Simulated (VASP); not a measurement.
CdSe: single point with PBE

The system is CdSe.

```
Cd Se
1.0
     0.00000    3.03850    3.03850
     3.03850    0.00000    3.03850
     3.03850    3.03850    0.00000
Cd Se
1 1
Direct
  0.00000 0.00000 0.00000
  0.25000 0.25000 0.25000
```

```json
{
  "Program": "VASP 6.6.1",
  "Task": "single point",
  "Functional": "PBE",
  "Potentials or basis": "VASP PAW PBE potentials, release 64 (Cd, Se)",
  "Cutoff": "500 eV",
  "k mesh": "6 × 6 × 6",
  "Occupations": "gaussian, width 0.01 eV",
  "Spin": "no spin polarisation",
  "Dipole correction": "no",
  "Further INCAR settings": "ALGO = Normal; EDIFF = 1e-06; NBANDS = 16"
}
```

```yaml
Pressure: 3.3 GPa
Band_gap_on_the_k_mesh: 0.61 eV
```

Levels at points of the mesh, in eV from the valence-band top:
| k point | band 7 | band 8 | band 9 | band 10 | band 11 | band 12 |
| --- | --- | --- | --- | --- | --- | --- |
| (0.00, 0.00, 0.00) | 0.00 | 0.00 | 0.00 | 0.61 | 5.93 | 5.93 |
| (0.50, 0.00, 0.00) | -4.41 | -0.75 | -0.75 | 2.40 | 6.44 | 6.44 |
| (0.50, 0.50, 0.00) | -4.09 | -1.86 | -1.86 | 3.13 | 3.76 | 9.13 |

It took 8.6 s on 1 thread of Intel Xeon 8481C, with other jobs on the host, peak memory 0.18 GiB.

Caveat: the cell stands under pressure; semilocal functionals underestimate gaps, and a narrow one can read as zero.
